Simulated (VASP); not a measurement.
# CsLi2 (Pn-3m) in VASP: notebook

Runs on CsLi2. Level: PBE. Tasks: relaxation of cell and atoms.

Program: VASP 6.6.1. These are calculated values, not measurements. Logs are shortened: lines on timing, memory, paths and dates and some standing lists are left out, and cuts for length are marked.

## 1. The cell of the first run

The structure is cubic, space group Pn-3m (No. 224). The conventional cell has a = 7.890 Å, b = 7.890 Å, c = 7.890 Å, α = 90.00°, β = 90.00°, γ = 90.00°. Cs (site symmetry -43m) has 4 Li at 3.42 Å within 4.5 Å. Li (site symmetry -3m) has 2 Cs at 3.42 Å within 4.5 Å.

## 2. Relaxation of cell and atoms, PBE

Input file INCAR:

```
PREC = Accurate
ENCUT = 600
EDIFF = 1E-6
ISMEAR = 0
SIGMA = 0.1
LREAL = False
LASPH = True
NELM = 80
ALGO = Fast
ISIF = 3
LWAVE = False
LCHARG = False
GGA = PE
IBRION = 2
NSW = 100
EDIFFG = -0.01
```

Input file KPOINTS:

```
regular mesh
0
Gamma
  6 6 6
```

Input file POSCAR:

```
CsLi2
1.0
    7.8903413896      0.0000000000      0.0000000000
    0.0000000000      7.8903413896      0.0000000000
    0.0000000000      0.0000000000      7.8903413896
Cs Li
2 4
Direct
    0.0000000000      0.0000000000      0.0000000000
    0.5000000000      0.5000000000      0.5000000000
    0.2500000000      0.2500000000      0.2500000000
    0.2500000000      0.7500000000      0.7500000000
    0.7500000000      0.7500000000      0.2500000000
    0.7500000000      0.2500000000      0.7500000000
```

Potentials or basis: VASP PAW PBE potentials, release 64 (Cs_sv, Li_sv).

Started as:

```bash
$ cat potpaw_PBE.64/Cs_sv/POTCAR potpaw_PBE.64/Li_sv/POTCAR > POTCAR
$ mpirun -np 1 vasp_std > vasp.out
```

OUTCAR:

```text
PREC = Accurate
   ENCUT = 600
   EDIFF = 1E-6
   ISMEAR = 0
   LREAL = False
   LASPH = True
   NELM = 80
   ISIF = 3
   GGA = PE
   IBRION = 2
   NSW = 100
   EDIFFG = -0.01

 ion  position               nearest neighbor table
   1  0.000  0.000  0.000-
   2  0.500  0.500  0.500-
   3  0.250  0.250  0.250-
   4  0.250  0.750  0.750-
   5  0.750  0.750  0.250-
   6  0.750  0.250  0.750-

  LATTYP: Found a simple cubic cell.
 ALAT       =     7.8903413896

  Lattice vectors:

 A1 = (   7.8903413896,   0.0000000000,   0.0000000000)
 A2 = (   0.0000000000,   7.8903413896,   0.0000000000)
 A3 = (   0.0000000000,   0.0000000000,   7.8903413896)

Analysis of symmetry for initial positions (statically):
=====================================================================
 Subroutine PRICEL returns:
 Original cell was already a primitive cell.

 Routine SETGRP: Setting up the symmetry group for a
 simple cubic supercell.

 Subroutine GETGRP returns: Found 48 space group operations
 (whereof 24 operations were pure point group operations)
 out of a pool of 48 trial point group operations.

The static configuration has the point symmetry T_d .
 The point group associated with its full space group is O_h .

Analysis of symmetry for dynamics (positions and initial velocities):
=====================================================================
 Subroutine PRICEL returns:
 Original cell was already a primitive cell.

 Routine SETGRP: Setting up the symmetry group for a
 simple cubic supercell.

 Subroutine GETGRP returns: Found 48 space group operations
 (whereof 24 operations were pure point group operations)
 out of a pool of 48 trial point group operations.

The dynamic configuration has the point symmetry T_d .
 The point group associated with its full space group is O_h .

 Subroutine INISYM returns: Found 48 space group operations
 (whereof 24 operations are pure point group operations),
 and found     1 'primitive' translations

----------------------------------------------------------------------------------------

                                     Primitive cell

  volume of cell :     491.2328

  direct lattice vectors                    reciprocal lattice vectors
     7.890341390  0.000000000  0.000000000     0.126737229  0.000000000  0.000000000
     0.000000000  7.890341390  0.000000000     0.000000000  0.126737229  0.000000000
     0.000000000  0.000000000  7.890341390     0.000000000  0.000000000  0.126737229

  length of vectors
     7.890341390  7.890341390  7.890341390     0.126737229  0.126737229  0.126737229

  position of ions in fractional coordinates (direct lattice)
     0.000000000  0.000000000  0.000000000
     0.500000000  0.500000000  0.500000000
     0.250000000  0.250000000  0.250000000
     0.250000000  0.750000000  0.750000000
     0.750000000  0.750000000  0.250000000
     0.750000000  0.250000000  0.750000000

  ion indices of the primitive-cell ions
   primitive index   ion index
                 1           1
                 2           2
                 3           3
                 4           4
                 5           5
                 6           6

----------------------------------------------------------------------------------------

 KPOINTS: regular mesh

Automatic generation of k-mesh.
 Grid dimensions read from file:
 generate k-points for:    6    6    6

 Generating k-lattice:

  Cartesian coordinates                     Fractional coordinates (reciprocal lattice)
     0.021122871  0.000000000  0.000000000     0.166666667  0.000000000  0.000000000
     0.000000000  0.021122871  0.000000000     0.000000000  0.166666667  0.000000000
     0.000000000  0.000000000  0.021122871     0.000000000  0.000000000  0.166666667

  Length of vectors
     0.021122871  0.021122871  0.021122871

  Shift w.r.t. Gamma in fractional coordinates (k-lattice)
     0.000000000  0.000000000  0.000000000

 Subroutine IBZKPT returns following result:
 ===========================================

 Found     20 irreducible k-points:

 Following reciprocal coordinates:
            Coordinates               Weight
  0.000000  0.000000  0.000000      1.000000
  0.166667  0.000000  0.000000      6.000000
  0.333333  0.000000  0.000000      6.000000
  0.500000  0.000000  0.000000      3.000000
  0.166667  0.166667  0.000000     12.000000
  0.333333  0.166667  0.000000     24.000000
[... 12 lines left out ...]
  0.500000  0.500000  0.333333      6.000000
  0.500000  0.500000  0.500000      1.000000
   k-points           NKPTS =     20   k-points in BZ     NKDIM =     20   number of bands    NBANDS=     19
   number of dos      NEDOS =    301   number of ions     NIONS =      6
   total plane-waves  NPLWV = 262144
   dimension x,y,z NGX =    64 NGY =   64 NGZ =   64
   dimension x,y,z NGXF=   128 NGYF=  128 NGZF=  128
   ions per type =               2   4
   NGX,Y,Z   is equivalent  to a cutoff of  13.48, 13.48, 13.48 a.u.
   NGXF,Y,Z  is equivalent  to a cutoff of  26.97, 26.97, 26.97 a.u.
 SYSTEM =  unknown system
   PREC   = accura    normal or accurate (medium, high low for compatibility)
   ISTART =      0    job   : 0-new  1-cont  2-samecut
   ICHARG =      2    charge: 1-file 2-atom 10-const
   ISPIN  =      1    spin polarized calculation?
   LNONCOLLINEAR =      F non collinear calculations
   LSORBIT =      F    spin-orbit coupling
   LASPH  =      T    aspherical Exc in radial PAW
   ENCUT  =  600.0 eV  44.10 Ry    6.64 a.u.  15.76 15.76 15.76*2*pi/ulx,y,z
   NELM   =     80;   NELMIN=  2; NELMDL= -5     # of ELM steps
   EDIFF  = 0.1E-05   stopping-criterion for ELM
   LREAL  =      F    real-space projection
   EDIFFG = -.1E-01   stopping-criterion for IOM
   NSW    =    100    number of steps for IOM
   IBRION =      2    ionic relax: 0-MD 1-quasi-New 2-CG
   NFREE  =      1    steps in history (QN), initial steepest desc. (CG)
   ISIF   =      3    stress and relaxation
   ISYM   =      2    0-nonsym 1-usesym 2-fastsym
   POTIM  = 0.5000    time-step for ionic-motion
   TEBEG  =    0.0;   TEEND  =   0.0 temperature during run
   PSTRESS=    0.0 pullay stress
   NELECT =      30.0000    total number of electrons
   NUPDOWN=      -1.0000    fix difference up-down
   EMIN   =  10.00;   EMAX   =-10.00  energy-range for DOS
   EFERMI =   0.00;   METHOD = LEGACY
   ISMEAR =     0;   SIGMA  =   0.10  broadening in eV -4-tet -1-fermi 0-gaus
   EFERMI_NEDOS =   21; number of points for ismear=-14 and -15
   IALGO  =     68    algorithm
   IMIX   =      4    mixing-type and parameters
     AMIX     =   0.40;   BMIX     =  1.00
     AMIX_MAG =   1.60;   BMIX_MAG =  1.00
  volume/ion in A,a.u.               =      81.87       552.50
  Fermi-wavevector in a.u.,A,eV,Ry     =   0.644693  1.218293  5.654972  0.415629
  Thomas-Fermi vector in A             =   1.712105
   LORBIT       =      0    0 simple, 1 ext, 2 COOP (PROOUT), +10 PAW based schemes
   GGA     = PE    functional components
   LHFCALC =     F    Hartree Fock is set to
   AEXX    =    0.0000 exact exchange contribution
   IVDW    =     0    specifies the selected vdW correction
   LEPSILON=     F    determine dielectric tensor
   LRPA    =     F    only Hartree local field effects (RPA)
 conjugate gradient relaxation of ions
 non-spin polarized calculation
 RMM-DIIS sequential band-by-band and
 Gauss-broadening in eV      SIGMA  =   0.10
  energy-cutoff  :      600.00
  volume of cell :      491.23
 maximum number of plane-waves:     16432
 NGX is ok and might be reduce to    64

--------------------------------------- Ionic step        1  -------------------------------------------

 number of electron      30.0000014 magnetization

 Free energy of the ion-electron system (eV)
  ---------------------------------------------------
  ext. energy  EPLUGINS =         0.00000000
  ---------------------------------------------------
  free energy    TOTEN  =        -3.98655669 eV

  energy without entropy =       -3.95420176  energy(sigma->0) =       -3.97037922

------------------------ aborting loop because EDIFF is reached ----------------------------------------

  FORCE on cell =-STRESS in cart. coord.  units (eV):
  Direction    XX          YY          ZZ          XY          YZ          ZX
  --------------------------------------------------------------------------------------
  -------------------------------------------------------------------------------------
  Total        0.6303892      0.6303892      0.6303892     -0.0000000     -0.0000000      0.0000000
  in kB        2.0560418      2.0560418      2.0560418     -0.0000000     -0.0000000      0.0000000
  external PRESSURE =       2.0560418 kB  Pullay stress =       0.0000000 kB

 VOLUME and BASIS-vectors are now :
 -----------------------------------------------------------------------------
  energy-cutoff  :      600.00
  volume of cell :      491.23
      direct lattice vectors                 reciprocal lattice vectors
     7.890341390  0.000000000  0.000000000     0.126737229  0.000000000  0.000000000
     0.000000000  7.890341390  0.000000000     0.000000000  0.126737229  0.000000000
     0.000000000  0.000000000  7.890341390     0.000000000  0.000000000  0.126737229

 POSITION                                       TOTAL-FORCE (eV/Angst)
 -----------------------------------------------------------------------------------
      0.00000      0.00000      0.00000        -0.000000      0.000000     -0.000000
      3.94517      3.94517      3.94517         0.000000     -0.000000      0.000000
      1.97259      1.97259      1.97259         0.000000     -0.000000      0.000000
      1.97259      5.91776      5.91776         0.000000      0.000000      0.000000
      5.91776      5.91776      1.97259        -0.000000      0.000000     -0.000000
      5.91776      1.97259      5.91776         0.000000     -0.000000     -0.000000
 -----------------------------------------------------------------------------------
    total drift:                                0.000000     -0.000000     -0.000000
[... 150 lines left out ...]
 POSITION                                       TOTAL-FORCE (eV/Angst)
 -----------------------------------------------------------------------------------
     -0.00000      0.00000     -0.00000         0.000000      0.000000     -0.000000
      4.38509      4.38509      4.38509         0.000000      0.000000     -0.000000
      2.19255      2.19255      2.19255         0.000000     -0.000000      0.000000
      2.19255      6.57764      6.57764        -0.000000     -0.000000      0.000000
      6.57764      6.57764      2.19255        -0.000000      0.000000     -0.000000
      6.57764      2.19255      6.57764         0.000000      0.000000      0.000000
 -----------------------------------------------------------------------------------
    total drift:                                0.000000     -0.000000     -0.000000

  FREE ENERGIE OF THE ION-ELECTRON SYSTEM (eV)
  ---------------------------------------------------
  free  energy   TOTEN  =        -4.0577363939 eV

  energy  without entropy=       -4.0108874427  energy(sigma->0) =       -4.03431192

--------------------------------------- Ionic step        6  -------------------------------------------

 number of electron      29.9999956 magnetization

 Free energy of the ion-electron system (eV)
  ---------------------------------------------------
  ext. energy  EPLUGINS =         0.00000000
  ---------------------------------------------------
  free energy    TOTEN  =        -4.07165627 eV

  energy without entropy =       -4.02944681  energy(sigma->0) =       -4.05055154

 E-fermi :  -1.1203     XC(G=0):  -4.4392

 val. band max:       -1.2214397509   @ k =   0.5000   0.3333   0.1667
 cond. band min:      -1.1190932913   @ k =   0.1667   0.1667   0.0000
 fundamental gap:      0.1023464597
 Fermi energy:        -1.1203339414

 k-point     1 :       0.0000    0.0000    0.0000
  band No.  band energies     occupation
      1     -49.7432      2.00000
      2     -49.7432      2.00000
      3     -49.7432      2.00000
      4     -49.7432      2.00000
      5     -24.8509      2.00000
      6     -24.8509      2.00000
[... 11 lines left out ...]
     18      -0.6580      0.00000
     19      -0.6580      0.00000

 k-point     2 :       0.1667    0.0000    0.0000
  band No.  band energies     occupation
      1     -49.7432      2.00000
      2     -49.7432      2.00000
      3     -49.7432      2.00000
      4     -49.7432      2.00000
      5     -24.8509      2.00000
      6     -24.8508      2.00000
[... 420 lines left out ...]
 VOLUME and BASIS-vectors are now :
 -----------------------------------------------------------------------------
  energy-cutoff  :      600.00
  volume of cell :      616.32
      direct lattice vectors                 reciprocal lattice vectors
     8.510122871  0.000000000  0.000000000     0.117507117  0.000000000 -0.000000000
    -0.000000000  8.510122871 -0.000000000    -0.000000000  0.117507117  0.000000000
     0.000000000 -0.000000000  8.510122871    -0.000000000  0.000000000  0.117507117

 POSITION                                       TOTAL-FORCE (eV/Angst)
 -----------------------------------------------------------------------------------
      0.00000      0.00000      0.00000        -0.000000      0.000000      0.000000
      4.25506      4.25506      4.25506        -0.000000     -0.000000      0.000000
      2.12753      2.12753      2.12753        -0.000000      0.000000      0.000000
      2.12753      6.38259      6.38259        -0.000000     -0.000000     -0.000000
      6.38259      6.38259      2.12753         0.000000     -0.000000     -0.000000
      6.38259      2.12753      6.38259         0.000000     -0.000000     -0.000000
 -----------------------------------------------------------------------------------
    total drift:                                0.000000     -0.000000     -0.000000

  FREE ENERGIE OF THE ION-ELECTRON SYSTEM (eV)
  ---------------------------------------------------
  free  energy   TOTEN  =        -4.0716562685 eV

  energy  without entropy=       -4.0294468090  energy(sigma->0) =       -4.05055154

 reached required accuracy - stopping structural energy minimisation
```

Wall time 27 min (1 thread of AMD EPYC 9R45 (Zen 5), shared host); peak memory 0.72 GiB.

What came out:

- Free energy: -4.0717 eV
- Relaxed volume: 102.72 Å³/atom
- Relaxed cell: a = 8.510 Å, b = 8.510 Å, c = 8.510 Å, α = 90.00°, β = 90.00°, γ = 90.00°
- Space group after relaxing (to 0.1 Å): Pn-3m (No. 224)
- Energy gained by relaxing: 14.2 meV/atom
- Ionic steps: 6
- Pressure after relaxing: 0.0 GPa
- Band gap on the k mesh: zero (bands 15 and 16 overlap by 0.58 eV)

The path:
```tsv
step	energy change (eV)	largest force (eV/Å)	pressure (GPa)	volume (Å³)
1	0.0000	0.0000	0.21	491.23
2	-0.0093	0.0000	0.19	498.74
3	-0.0346	0.0000	0.16	521.72
4	-0.0711	0.0000	0.09	569.78
5	-0.0712	0.0000	-0.09	674.57
6	-0.0851	0.0000	0.01	616.32
```

Final structure:
```yaml
crystal:
  lattice:
    - [8.51012, 0.00000, 0.00000]
    - [0.00000, 8.51012, 0.00000]
    - [0.00000, 0.00000, 8.51012]
  atoms:
    - { symbol: Cs, position: [0.00000, 0.00000, 0.00000] }
    - { symbol: Cs, position: [0.50000, 0.50000, 0.50000] }
    - { symbol: Li, position: [0.25000, 0.25000, 0.25000] }
    - { symbol: Li, position: [0.25000, 0.75000, 0.75000] }
    - { symbol: Li, position: [0.75000, 0.75000, 0.25000] }
    - { symbol: Li, position: [0.75000, 0.25000, 0.75000] }
```

Levels at points of the mesh, in eV from the Fermi level:
```
           k point  band 11  band 12  band 13  band 14  band 15  band 16  band 17  band 18
(0.00, 0.00, 0.00)   -10.56   -10.56    -1.42     0.28     0.28     0.28     0.46     0.46
(0.50, 0.00, 0.00)   -10.56   -10.56    -0.91    -0.91     0.28     0.28     0.93     0.93
(0.50, 0.50, 0.00)   -10.56   -10.56    -0.59    -0.59    -0.30    -0.30     0.93     0.98
(0.50, 0.50, 0.50)   -10.56   -10.56    -0.36    -0.19    -0.19    -0.19     0.13     0.46
```

Caveat: the cutoff is under 1.25 times the usual one of these potentials, so pressure, stress and relaxed cells hold a basis-set (Pulay) error; the volume moved by over 15 % at a fixed basis, so the end points are rough; spin-orbit coupling is left out, which moves the levels of the heavy elements.

## 3. Relaxation of cell and atoms, PBE

This run uses another cell than the first one, of 107.05 Å³/atom.

Input file INCAR:

```
SYSTEM = CsLi2
PREC = Accurate ; ENCUT = 600
EDIFF = 1E-7 ; ISMEAR = 0
SIGMA = 0.1 ; LREAL = .FALSE.
LASPH = .TRUE. ; NELM = 80
ALGO = Fast ; ISIF = 3
LWAVE = .FALSE. ; LCHARG = .FALSE.
GGA = PE ; IBRION = 2
NSW = 100 ; EDIFFG = -0.01
```

Input file KPOINTS:

```
regular mesh
0
G
  6 6 6
  0 0 0
```

Changes to POSCAR since step 2:

```diff
@@ -2,5 +2,5 @@
 1.0
-    7.8903413896      0.0000000000      0.0000000000
-    0.0000000000      7.8903413896      0.0000000000
-    0.0000000000      0.0000000000      7.8903413896
+    8.6281830781      0.0000000000      0.0000000000
+    0.0000000000      8.6281830781      0.0000000000
+    0.0000000000      0.0000000000      8.6281830781
 Cs Li
```

Potentials or basis: VASP PAW PBE potentials, release 64 (Cs_sv, Li_sv).

Started as:

```bash
$ cat potpaw_PBE.64/Cs_sv/POTCAR potpaw_PBE.64/Li_sv/POTCAR > POTCAR
$ mpirun -np 1 vasp_std > vasp.out
```

Run time: 12 min. Hardware: 1 thread of AMD EPYC 9R45 (Zen 5), shared host; peak memory 0.9 GiB.

Results (log left out):

| Quantity | Value |
| --- | --- |
| Free energy | -4.0887 eV |
| Relaxed volume | 106.36 Å³/atom |
| Relaxed cell | a = 8.609 Å, b = 8.609 Å, c = 8.609 Å, α = 90.00°, β = 90.00°, γ = 90.00° |
| Space group after relaxing (to 0.1 Å) | Pn-3m (No. 224) |
| Energy gained by relaxing | 0.1 meV/atom |
| Ionic steps | 3 |
| Pressure after relaxing | 0.0 GPa |
| Band gap on the k mesh | zero (bands 15 and 16 overlap by 0.54 eV) |

The path:
| step | energy change (eV) | largest force (eV/Å) | pressure (GPa) | volume (Å³) |
| --- | --- | --- | --- | --- |
| 1 | 0.0000 | 0.0000 | -0.02 | 642.33 |
| 2 | -0.0001 | 0.0000 | -0.02 | 641.28 |
| 3 | -0.0004 | 0.0000 | -0.01 | 638.15 |

Final structure:
```
Cs Li
1.0
     8.60944    0.00000    0.00000
     0.00000    8.60944    0.00000
     0.00000    0.00000    8.60944
Cs Li
2 4
Direct
  0.00000 0.00000 0.00000
  0.50000 0.50000 0.50000
  0.25000 0.25000 0.25000
  0.25000 0.75000 0.75000
  0.75000 0.75000 0.25000
  0.75000 0.25000 0.75000
```

Levels at points of the mesh, in eV from the Fermi level:
```tsv
k point	band 12	band 13	band 14	band 15	band 16	band 17
(0.00, 0.00, 0.00)	-10.54	-1.38	0.26	0.26	0.26	0.45
(0.50, 0.00, 0.00)	-10.54	-0.88	-0.88	0.26	0.26	0.97
(0.50, 0.50, 0.00)	-10.54	-0.57	-0.57	-0.28	-0.28	0.95
(0.50, 0.50, 0.50)	-10.54	-0.37	-0.18	-0.18	-0.18	0.14
```

Caveat: the cutoff is under 1.25 times the usual one of these potentials, so pressure, stress and relaxed cells hold a basis-set (Pulay) error; spin-orbit coupling is left out, which moves the levels of the heavy elements.

The gap in the log of VASP goes by the Fermi energy; the results here count the filled bands.